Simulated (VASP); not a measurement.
# ScTeI4 (P-6m2) in VASP: further runs

Runs on ScTeI4. Level: PBE. Tasks: single point, relaxation of cell and atoms.

All numbers are computed with VASP 6.6.1; they aren't measurements. Logs are shortened: lines on timing, memory, paths and dates and some standing lists are left out, and cuts for length are marked.

## (1) The cell of the first run

The structure is hexagonal, space group P-6m2 (No. 187). Conventional cell: a = 6.651 Å, b = 6.651 Å, c = 6.337 Å, α = 90.00°, β = 90.00°, γ = 120.00°. Within 2.8 Å of Sc (site symmetry -6m2) lie 3 I at 2.14 Å. Within 4.2 Å of Te (site symmetry -6m2) lie 2 Sc at 3.17 Å and 9 I at 3.83 to 3.84 Å. I (site symmetry -6m2) has 6 I at 3.59 Å and 3 Te at 3.84 Å within 4.7 Å. I (site symmetry mm2) has 1 Sc at 2.14 Å within 2.8 Å.

The cell was generated, and may not be a known phase.

## (2) Single point, PBE

File INCAR:

```
PREC = Accurate
ENCUT = 520
EDIFF = 1E-6
ISMEAR = 0
SIGMA = 0.1
LREAL = F
LASPH = T
NELM = 80
ALGO = Normal
ISIF = 2
LWAVE = F
LCHARG = F
GGA = PE
NBANDS = 32
```

File KPOINTS:

```
Automatic mesh
0
Gamma
  3 3 4
```

File POSCAR:

```
ScTeI4
1.0
    6.6506445400      0.0000000000      0.0000000000
   -3.3253222700      5.7596271200      0.0000000000
    0.0000000000      0.0000000000      6.3370038700
Sc Te I
1 1 4
Direct
    0.3333333300      0.6666666700      0.0000000000
    0.3333333300      0.6666666700      0.5000000000
    0.6666666700      0.3333333300      0.5000000000
    0.5194118400      0.4805881600      0.0000000000
    0.5194118400      0.0388236900      0.0000000000
    0.9611763100      0.4805881600      0.0000000000
```

Potentials or basis: VASP PAW PBE potentials, release 64 (Sc_sv, Te, I).

Command:

```console
$ cat potpaw_PBE.64/Sc_sv/POTCAR potpaw_PBE.64/Te/POTCAR potpaw_PBE.64/I/POTCAR > POTCAR
$ mpirun -np 1 vasp_std > vasp.out
```

OUTCAR:

```text
PREC = Accurate
   ENCUT = 520
   EDIFF = 1E-6
   ISMEAR = 0
   LREAL = F
   LASPH = T
   NELM = 80
   ISIF = 2
   GGA = PE

 ion  position               nearest neighbor table
   1  0.333  0.667  0.000-   5 2.14   4 2.14   6 2.14   2 3.17   2 3.17
   2  0.333  0.667  0.500-   1 3.17   1 3.17
   3  0.667  0.333  0.500-
   4  0.519  0.481  0.000-   1 2.14   5 2.94   6 2.94
   5  0.519  0.039  0.000-   1 2.14   4 2.94   6 2.94
   6  0.961  0.481  0.000-   1 2.14   5 2.94   4 2.94

  LATTYP: Found a hexagonal cell.
 ALAT       =     6.6506445400
 C/A-ratio  =     0.9528405603

  Lattice vectors:

 A1 = (   6.6506445400,   0.0000000000,   0.0000000000)
 A2 = (  -3.3253222700,   5.7596271200,   0.0000000000)
 A3 = (   0.0000000000,   0.0000000000,   6.3370038700)

Analysis of symmetry for initial positions (statically):
=====================================================================
 Subroutine PRICEL returns:
 Original cell was already a primitive cell.

 Routine SETGRP: Setting up the symmetry group for a
 hexagonal supercell.

 Subroutine GETGRP returns: Found 12 space group operations
 (whereof 12 operations were pure point group operations)
 out of a pool of 24 trial point group operations.

The static configuration has the point symmetry D_3h.

Analysis of symmetry for dynamics (positions and initial velocities):
=====================================================================
 Subroutine PRICEL returns:
 Original cell was already a primitive cell.

 Routine SETGRP: Setting up the symmetry group for a
 hexagonal supercell.

 Subroutine GETGRP returns: Found 12 space group operations
 (whereof 12 operations were pure point group operations)
 out of a pool of 24 trial point group operations.

The dynamic configuration has the point symmetry D_3h.

 Subroutine INISYM returns: Found 12 space group operations
 (whereof 12 operations are pure point group operations),
 and found     1 'primitive' translations

----------------------------------------------------------------------------------------

                                     Primitive cell

  volume of cell :     242.7404

  direct lattice vectors                    reciprocal lattice vectors
     6.650644540  0.000000000  0.000000000     0.150361366  0.086811175  0.000000000
    -3.325322270  5.759627120  0.000000000     0.000000000  0.173622351  0.000000000
     0.000000000  0.000000000  6.337003870     0.000000000  0.000000000  0.157803281

  length of vectors
     6.650644540  6.650644537  6.337003870     0.173622351  0.173622351  0.157803281

  position of ions in fractional coordinates (direct lattice)
     0.333333330  0.666666670  0.000000000
     0.333333330  0.666666670  0.500000000
     0.666666670  0.333333330  0.500000000
     0.519411840  0.480588160  0.000000000
     0.519411840  0.038823690  0.000000000
     0.961176310  0.480588160  0.000000000

  ion indices of the primitive-cell ions
   primitive index   ion index
                 1           1
                 2           2
                 3           3
                 4           4
                 5           5
                 6           6

----------------------------------------------------------------------------------------

 KPOINTS: Automatic mesh

Automatic generation of k-mesh.
 Grid dimensions read from file:
 generate k-points for:    3    3    4

 Generating k-lattice:

  Cartesian coordinates                     Fractional coordinates (reciprocal lattice)
     0.050120455  0.028937058  0.000000000     0.333333333  0.000000000  0.000000000
     0.000000000  0.057874117  0.000000000     0.000000000  0.333333333  0.000000000
     0.000000000  0.000000000  0.039450820     0.000000000  0.000000000  0.250000000

  Length of vectors
     0.057874117  0.057874117  0.039450820

  Shift w.r.t. Gamma in fractional coordinates (k-lattice)
     0.000000000  0.000000000  0.000000000

 Subroutine IBZKPT returns following result:
 ===========================================

 Found      9 irreducible k-points:

 Following reciprocal coordinates:
            Coordinates               Weight
  0.000000  0.000000  0.000000      1.000000
  0.333333  0.000000  0.000000      6.000000
  0.333333  0.333333  0.000000      2.000000
  0.000000  0.000000  0.250000      2.000000
  0.333333  0.000000  0.250000     12.000000
  0.333333  0.333333  0.250000      4.000000
  0.000000  0.000000  0.500000      1.000000
  0.333333  0.000000  0.500000      6.000000
  0.333333  0.333333  0.500000      2.000000
   k-points           NKPTS =      9   k-points in BZ     NKDIM =      9   number of bands    NBANDS=     32
   number of dos      NEDOS =    301   number of ions     NIONS =      6
   total plane-waves  NPLWV = 120000
   dimension x,y,z NGX =    50 NGY =   50 NGZ =   48
   dimension x,y,z NGXF=   100 NGYF=  100 NGZF=   96
   ions per type =               1   1   4
   NGX,Y,Z   is equivalent  to a cutoff of  12.50, 12.50, 12.59 a.u.
   NGXF,Y,Z  is equivalent  to a cutoff of  25.00, 25.00, 25.18 a.u.
 SYSTEM =  unknown system
   PREC   = accura    normal or accurate (medium, high low for compatibility)
   ISTART =      0    job   : 0-new  1-cont  2-samecut
   ICHARG =      2    charge: 1-file 2-atom 10-const
   ISPIN  =      1    spin polarized calculation?
   LNONCOLLINEAR =      F non collinear calculations
   LSORBIT =      F    spin-orbit coupling
   LASPH  =      T    aspherical Exc in radial PAW
   ENCUT  =  520.0 eV  38.22 Ry    6.18 a.u.  12.37 12.37 11.78*2*pi/ulx,y,z
   NELM   =     80;   NELMIN=  2; NELMDL= -5     # of ELM steps
   EDIFF  = 0.1E-05   stopping-criterion for ELM
   LREAL  =      F    real-space projection
   EDIFFG = 0.1E-04   stopping-criterion for IOM
   NSW    =      0    number of steps for IOM
   IBRION =     -1    ionic relax: 0-MD 1-quasi-New 2-CG
   NFREE  =      0    steps in history (QN), initial steepest desc. (CG)
   ISIF   =      2    stress and relaxation
   ISYM   =      2    0-nonsym 1-usesym 2-fastsym
   POTIM  = 0.5000    time-step for ionic-motion
   TEBEG  =    0.0;   TEEND  =   0.0 temperature during run
   PSTRESS=    0.0 pullay stress
   NELECT =      45.0000    total number of electrons
   NUPDOWN=      -1.0000    fix difference up-down
   EMIN   =  10.00;   EMAX   =-10.00  energy-range for DOS
   EFERMI =   0.00;   METHOD = LEGACY
   ISMEAR =     0;   SIGMA  =   0.10  broadening in eV -4-tet -1-fermi 0-gaus
   EFERMI_NEDOS =   21; number of points for ismear=-14 and -15
   IALGO  =     38    algorithm
   IMIX   =      4    mixing-type and parameters
     AMIX     =   0.40;   BMIX     =  1.00
     AMIX_MAG =   1.60;   BMIX_MAG =  1.00
  volume/ion in A,a.u.               =      40.46       273.02
  Fermi-wavevector in a.u.,A,eV,Ry     =   0.933466  1.763994 11.855545  0.871358
  Thomas-Fermi vector in A             =   2.060170
   LORBIT       =      0    0 simple, 1 ext, 2 COOP (PROOUT), +10 PAW based schemes
   GGA     = PE    functional components
   LHFCALC =     F    Hartree Fock is set to
   AEXX    =    0.0000 exact exchange contribution
   IVDW    =     0    specifies the selected vdW correction
   LEPSILON=     F    determine dielectric tensor
   LRPA    =     F    only Hartree local field effects (RPA)
 non-spin polarized calculation
 Gauss-broadening in eV      SIGMA  =   0.10
  energy-cutoff  :      520.00
  volume of cell :      242.74
 maximum number of plane-waves:      6588
 NGX is ok and might be reduce to    50

 number of electron      45.0000003 magnetization

 Free energy of the ion-electron system (eV)
  ---------------------------------------------------
  ext. energy  EPLUGINS =         0.00000000
  ---------------------------------------------------
  free energy    TOTEN  =        -7.61825941 eV

  energy without entropy =       -7.57358600  energy(sigma->0) =       -7.59592271

 E-fermi :   2.6957     XC(G=0):  -7.6221

 val. band max:        2.5837734908   @ k =   0.3333   0.0000   0.0000
 cond. band min:       2.7026470368   @ k =   0.0000   0.0000   0.0000
 fundamental gap:      0.1188735459
 Fermi energy:         2.6956738034

 k-point     1 :       0.0000    0.0000    0.0000
  band No.  band energies     occupation
      1     -45.0277      2.00000
      2     -24.4677      2.00000
      3     -24.4677      2.00000
      4     -23.6075      2.00000
      5     -11.7515      2.00000
      6      -9.4055      2.00000
[... 24 lines left out ...]
     31       8.8864      0.00000
     32       9.5459      0.00000

 k-point     2 :       0.3333    0.0000    0.0000
  band No.  band energies     occupation
      1     -45.0277      2.00000
      2     -24.4686      2.00000
      3     -24.4679      2.00000
      4     -23.6074      2.00000
      5     -11.5179      2.00000
      6      -9.8708      2.00000
[... 24 lines left out ...]
     31       8.6395      0.00000
     32       9.1727      0.00000

 k-point     3 :       0.3333    0.3333    0.0000
  band No.  band energies     occupation
      1     -45.0277      2.00000
      2     -24.4688      2.00000
      3     -24.4682      2.00000
      4     -23.6074      2.00000
      5     -11.3500      2.00000
      6     -10.1412      2.00000
[... 24 lines left out ...]
     31       8.3155      0.00000
     32       9.6940      0.00000

 k-point     4 :       0.0000    0.0000    0.2500
  band No.  band energies     occupation
      1     -45.0277      2.00000
      2     -24.4677      2.00000
      3     -24.4677      2.00000
      4     -23.6075      2.00000
      5     -11.7222      2.00000
      6      -9.4020      2.00000
[... 24 lines left out ...]
     31       8.3526      0.00000
     32       9.2679      0.00000

 k-point     5 :       0.3333    0.0000    0.2500
  band No.  band energies     occupation
      1     -45.0277      2.00000
      2     -24.4686      2.00000
      3     -24.4679      2.00000
      4     -23.6075      2.00000
      5     -11.4866      2.00000
      6      -9.8567      2.00000
[... 24 lines left out ...]
     31       8.2534      0.00000
     32       9.1160      0.00000

 k-point     6 :       0.3333    0.3333    0.2500
  band No.  band energies     occupation
      1     -45.0277      2.00000
      2     -24.4688      2.00000
      3     -24.4682      2.00000
      4     -23.6075      2.00000
      5     -11.3167      2.00000
      6     -10.1259      2.00000
[... 24 lines left out ...]
     31       8.8079      0.00000
     32       9.4307      0.00000

 k-point     7 :       0.0000    0.0000    0.5000
  band No.  band energies     occupation
      1     -45.0277      2.00000
      2     -24.4676      2.00000
      3     -24.4676      2.00000
      4     -23.6076      2.00000
      5     -11.6914      2.00000
      6      -9.3985      2.00000
[... 24 lines left out ...]
     31       8.0412      0.00000
     32       8.1500      0.00000

 k-point     8 :       0.3333    0.0000    0.5000
  band No.  band energies     occupation
      1     -45.0277      2.00000
      2     -24.4685      2.00000
      3     -24.4679      2.00000
      4     -23.6075      2.00000
      5     -11.4538      2.00000
      6      -9.8421      2.00000
[... 24 lines left out ...]
     31       8.2853      0.00000
     32       8.7248      0.00000

 k-point     9 :       0.3333    0.3333    0.5000
  band No.  band energies     occupation
      1     -45.0277      2.00000
      2     -24.4688      2.00000
      3     -24.4682      2.00000
      4     -23.6075      2.00000
      5     -11.2814      2.00000
      6     -10.1104      2.00000
[... 24 lines left out ...]
     31       8.7234      0.00000
     32       9.5353      0.00000

------------------------ aborting loop because EDIFF is reached ----------------------------------------

  FORCE on cell =-STRESS in cart. coord.  units (eV):
  Direction    XX          YY          ZZ          XY          YZ          ZX
  --------------------------------------------------------------------------------------
  -------------------------------------------------------------------------------------
  Total       46.2487801     46.2487800      1.8103616      0.0000000      0.0000000      0.0000000
  in kB      305.2592179    305.2592176     11.9490625      0.0000000      0.0000000      0.0000000
  external PRESSURE =     207.4891660 kB  Pullay stress =       0.0000000 kB

 VOLUME and BASIS-vectors are now :
 -----------------------------------------------------------------------------
  energy-cutoff  :      520.00
  volume of cell :      242.74
      direct lattice vectors                 reciprocal lattice vectors
     6.650644540  0.000000000  0.000000000     0.150361366  0.086811175  0.000000000
    -3.325322270  5.759627120  0.000000000     0.000000000  0.173622351  0.000000000
     0.000000000  0.000000000  6.337003870     0.000000000  0.000000000  0.157803281

 POSITION                                       TOTAL-FORCE (eV/Angst)
 -----------------------------------------------------------------------------------
     -0.00000      3.83975      0.00000        -0.000000      0.000000      0.000000
     -0.00000      3.83975      3.16850        -0.000000      0.000000      0.000000
      3.32532      1.91988      3.16850        -0.000000      0.000000      0.000000
      1.85631      2.76801      0.00000         6.595003     -3.807627      0.000000
      3.32532      0.22361      0.00000        -0.000000      7.615253     -0.000000
      4.79433      2.76801      0.00000        -6.595003     -3.807627      0.000000
 -----------------------------------------------------------------------------------
    total drift:                                0.000079     -0.000045     -0.000000

  FREE ENERGIE OF THE ION-ELECTRON SYSTEM (eV)
  ---------------------------------------------------
  free  energy   TOTEN  =        -7.6182594099 eV

  energy  without entropy=       -7.5735860008  energy(sigma->0) =       -7.59592271
```

It took 93 s on 1 thread of AMD EPYC 7R43 (Zen 3), shared host; peak memory 0.33 GiB.

Results:

```yaml
Free_energy: -7.6183 eV
Pressure: 20.7 GPa
Largest_force: 7.615 eV/Å
Band_gap_on_the_k_mesh: zero (an odd number of electrons rules out a gap without spin polarisation)
```

Forces in eV/Å, atoms in the order of the input:
```
Sc   0.000  0.000  0.000
Te   0.000  0.000  0.000
I    0.000  0.000  0.000
I    6.595 -3.808  0.000
I    0.000  7.615  0.000
I   -6.595 -3.808  0.000
```

Stress tensor (GPa, compression positive):
```
30.53  0.00  0.00
 0.00 30.53  0.00
 0.00  0.00  1.19
```

Levels at points of the mesh, in eV from the Fermi level:
| k point | band 18 | band 19 | band 20 | band 21 | band 22 | band 23 | band 24 | band 25 | band 26 | band 27 |
| --- | --- | --- | --- | --- | --- | --- | --- | --- | --- | --- |
| (0.00, 0.00, 0.00) | -1.44 | -1.15 | -1.15 | -0.13 | 0.01 | 0.01 | 0.60 | 2.70 | 3.01 | 3.01 |
| (0.00, 0.00, 0.50) | -1.17 | -1.11 | -0.91 | -0.91 | -0.12 | -0.12 | -0.12 | 3.59 | 3.59 | 4.12 |

Caveat: the k points lie up to 0.36 Å⁻¹ apart, too coarse for converged energies and pressures of a metal; spin-orbit coupling is left out, which moves the levels of the heavy elements; an odd number of electrons without spin polarisation forces a metal; a magnetic or distorted state may lie lower.

## (3) Single point, PBE

This run uses another cell than the first one, of 63.66 Å³/atom.

File INCAR:

```
  ALGO = Normal
  EDIFF = 1E-7
  ENCUT = 520
  GGA = PE
  ISIF = 2
  ISMEAR = 0
  LASPH = T
  LCHARG = F
  LREAL = F
  LWAVE = F
  NBANDS = 32
  NELM = 100
  PREC = Accurate
  SIGMA = 0.1
```

File KPOINTS:

```
k-points
0
Gamma
  3 3 4
```

File POSCAR:

```
ScTeI4
1.0
    8.8667218481      0.0000000000      0.0000000000
   -4.4333609241      7.6788063688      0.0000000000
    0.0000000000      0.0000000000      5.6103368785
Sc Te I
1 1 4
Direct
    0.3333333333      0.6666666667      0.0000000000
    0.3333333333      0.6666666667      0.5000000000
    0.6666666667      0.3333333333      0.5000000000
    0.5125520116      0.4874479884      0.0000000000
    0.5125520116      0.0251040232      0.0000000000
    0.9748959768      0.4874479884      0.0000000000
```

Potentials or basis: VASP PAW PBE potentials, release 64 (Sc_sv, Te, I).

Command:

```console
$ cat potpaw_PBE.64/Sc_sv/POTCAR potpaw_PBE.64/Te/POTCAR potpaw_PBE.64/I/POTCAR > POTCAR
$ mpirun -np 1 vasp_std > vasp.out
```

Run time: 3.1 min. Hardware: 1 thread of AMD EPYC 7R43 (Zen 3), shared host; peak memory 0.48 GiB.

Results (log left out):

```yaml
Free_energy: -17.6775 eV
Pressure: 0.0 GPa
Largest_force: 0.008 eV/Å
Band_gap_on_the_k_mesh: zero (an odd number of electrons rules out a gap without spin polarisation)
```

Forces in eV/Å, atoms in the order of the input:
```
Sc   0.000  0.000  0.000
Te   0.000  0.000  0.000
I    0.000  0.000  0.000
I    0.007 -0.004  0.000
I    0.000  0.008  0.000
I   -0.007 -0.004  0.000
```

Levels at points of the mesh, in eV from the Fermi level:
| k point | band 20 | band 21 | band 22 | band 23 | band 24 | band 25 | band 26 | band 27 |
| --- | --- | --- | --- | --- | --- | --- | --- | --- |
| (0.00, 0.00, 0.00) | -0.99 | -0.82 | -0.02 | -0.02 | 0.55 | 2.20 | 2.20 | 2.85 |
| (0.00, 0.00, 0.50) | -0.99 | -0.80 | -0.28 | 0.49 | 0.49 | 2.92 | 2.92 | 3.04 |

Caveat: spin-orbit coupling is left out, which moves the levels of the heavy elements; an odd number of electrons without spin polarisation forces a metal; a magnetic or distorted state may lie lower.

[end of part 1 of 2]

The gap in the log of VASP goes by the Fermi energy; the results here count the filled bands.